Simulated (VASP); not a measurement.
Here is a VASP 6.6.1 calculation.

Contents of POSCAR:

```
GaP
1.0
    0.0000000000      2.7254102038      2.7254102038
    2.7254102038      0.0000000000      2.7254102038
    2.7254102038      2.7254102038      0.0000000000
Ga P
1 1
Direct
    0.0000000000      0.0000000000      0.0000000000
    0.2500000000      0.2500000000      0.2500000000
```

File INCAR.step1:

```
SYSTEM = GaP
PREC     = Accurate       ! precision mode
ENCUT    = 400            ! plane-wave cutoff, eV
EDIFF    = 1E-5           ! SCF threshold, eV
ISMEAR   = 0              ! smearing method
SIGMA    = 0.01           ! smearing width, eV
LREAL    = .FALSE.        ! projectors in reciprocal space
LASPH    = .TRUE.         ! aspherical terms in the spheres
NELM     = 120            ! most SCF steps
ALGO     = Normal         ! electronic algorithm
ISIF     = 2              ! what is computed and relaxed
LWAVE    = .TRUE.         ! write WAVECAR
LCHARG   = .FALSE.        ! write CHGCAR
NBANDS   = 16             ! bands
GGA      = PE             ! functional
GGA_COMPAT= .FALSE.
```

File INCAR.step2:

```
SYSTEM = GaP
PREC     = Accurate       ! precision mode
ENCUT    = 400            ! plane-wave cutoff, eV
EDIFF    = 1E-6           ! SCF threshold, eV
ISMEAR   = 0              ! smearing method
SIGMA    = 0.01           ! smearing width, eV
LREAL    = .FALSE.        ! projectors in reciprocal space
LASPH    = .TRUE.         ! aspherical terms in the spheres
NELM     = 120            ! most SCF steps
ALGO     = Normal         ! electronic algorithm
ISIF     = 2              ! what is computed and relaxed
LWAVE    = .FALSE.        ! write WAVECAR
LCHARG   = .FALSE.        ! write CHGCAR
GGA      = PE             ! functional
LHFCALC  = .TRUE.         ! exact exchange
HFSCREEN = 0.2079         ! screening, 1/A
PRECFOCK = Normal       
NBANDS   = 16             ! bands
ISTART   = 1            
GGA_COMPAT= .FALSE.
```

Contents of KPOINTS:

```
Automatic mesh
0
G
  4 4 4
  0 0 0
```

Potentials or basis: VASP PAW PBE potentials, release 64 (Ga_d, P).

The run is started by

```sh
$ cat potpaw_PBE.64/Ga_d/POTCAR potpaw_PBE.64/P/POTCAR > POTCAR
$ cp INCAR.step1 INCAR
$ mpirun -np 1 vasp_std > vasp.out
$ cp INCAR.step2 INCAR
$ mpirun -np 1 vasp_std > vasp.out
```

(1) Predict the band gap on the k mesh.

(2) Estimate the pressure.

Answers

(1) 2.31 eV (least direct gap 2.84 eV).

(2) 0.7 GPa.

Caveat: the k points lie up to 0.50 Å⁻¹ apart; the PAW data sets were made with another functional, which shifts forces and pressure a little.

Run time: the HSE06 single point behind this (2 atoms in its input) took 9.6 min (wall time) on one MPI rank of Intel Xeon 8481C. The host was shared with other jobs, which can slow a run.
